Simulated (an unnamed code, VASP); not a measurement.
# Two plane-wave programs on NaCl

```
CELL_PARAMETERS angstrom
6.75853 0.00000 0.00000
-3.37926 5.85306 0.00000
0.00000 0.00000 5.02200
ATOMIC_POSITIONS crystal
Na 0.00000 0.00000 0.50000
Cl 0.00000 0.00000 0.00000
```

Alike in both runs: task relaxation of cell and atoms; functional PBE; k mesh 6 × 6 × 6; occupations gaussian, width 0.02 eV; no spin polarisation.

|  | VASP | unnamed code |
| --- | --- | --- |
| version | VASP 6.6.1 | unnamed code |
| potentials or method | VASP PAW PBE potentials, release 64 (Na_pv, Cl), cutoff 600 eV | scalar-relativistic, plane waves, PAW |
| valence electrons in the cell | 14 | 16 |

|  | VASP | unnamed code | unnamed code less VASP |
| --- | --- | --- | --- |
| gap on the k mesh at the Fermi level, each at its own relaxed structure (eV) | 4.52 | 4.38 | -0.146 |
| relaxed volume (Å³/atom) | 117.86 | 99.33 | -18.531 |
| relaxed cell length with the largest relative difference (Å) | 7.359 | 6.759 | -0.6008 |

One of these differences is far larger than is usual between the two programs; its cause wasn't traced. VASP's potentials hold 14 valence electrons a cell and the unnamed code's 16, so a difference there can come from the potentials and not from the codes.

Noted on VASP's run: the volume moved by over 15 %.

Run times:

|  | VASP | unnamed code |
| --- | --- | --- |
| wall time | not given | 5.4 s |
| run on | 1 core | 1 thread |
| processor | Intel Xeon 6975P-C (Granite Rapids) | Intel Xeon Platinum 8488C (Sapphire Rapids) |
| launch command | `mpirun -np 1 vasp_std > vasp.out` | `dft run input.yaml --threads 1 --pin off --max-ram 2048MiB --backend cpu --events-out ev --progress --plain --runs-dir out` |

Each run was timed once on a host shared with other jobs, which can slow it. The unnamed code's time covers its whole relaxation, of 2 steps. The unnamed code was a development build.
